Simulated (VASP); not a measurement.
Here is a VASP 6.6.1 calculation.

Contents of INCAR:

```
SYSTEM = Ir
PREC     = Accurate       ! precision mode
ENCUT    = 500            ! plane-wave cutoff, eV
EDIFF    = 1E-7           ! SCF threshold, eV
ISMEAR   = 0              ! smearing method
SIGMA    = 0.1            ! smearing width, eV
LREAL    = .False.        ! projectors in reciprocal space
LASPH    = .True.         ! aspherical terms in the spheres
NELM     = 120            ! most SCF steps
ALGO     = Normal         ! electronic algorithm
ISIF     = 3              ! what is computed and relaxed
LWAVE    = .False.        ! write WAVECAR
LCHARG   = .False.        ! write CHGCAR
GGA      = PE             ! functional
IBRION   = 2              ! ionic algorithm
NSW      = 100            ! ionic steps
EDIFFG   = -0.002         ! ionic threshold
GGA_COMPAT= .False.      
NELMIN   = 4
```

The input KPOINTS:

```
regular mesh
0
Gamma
  18 18 18
  0 0 0
```

Contents of POSCAR:

```
Ir
1.0
   -1.5551573921      1.5551573921      1.5551573921
    1.5551573921     -1.5551573921      1.5551573921
    1.5551573921      1.5551573921     -1.5551573921
Ir
1
Direct
    0.0000000000      0.0000000000      0.0000000000
```

Potentials or basis: VASP PAW PBE potentials, release 64 (Ir).

Launch:

```console
$ cat potpaw_PBE.64/Ir/POTCAR > POTCAR
$ mpirun -np 1 vasp_std > vasp.out
```

What does it give for the relaxed cell?

a = 2.695 Å, b = 2.695 Å, c = 2.695 Å, α = 109.47°, β = 109.47°, γ = 109.47°.

Predict the space group after relaxing (to 0.1 Å).

Im-3m (No. 229).

Final structure:
```cif
data_structure
_symmetry_space_group_name_H-M 'P 1'
_symmetry_Int_Tables_number 1
_cell_length_a 2.6952
_cell_length_b 2.6952
_cell_length_c 2.6952
_cell_angle_alpha 109.471
_cell_angle_beta 109.471
_cell_angle_gamma 109.471
_cell_volume 15.07
loop_
_atom_site_label
_atom_site_type_symbol
_atom_site_fract_x
_atom_site_fract_y
_atom_site_fract_z
_atom_site_occupancy
Ir1 Ir 0.00000 0.00000 0.00000 1
```

Timing: the PBE cell relaxation behind this took 30 s of wall time on one MPI rank of Intel Xeon 8481C. The host was shared with other jobs.
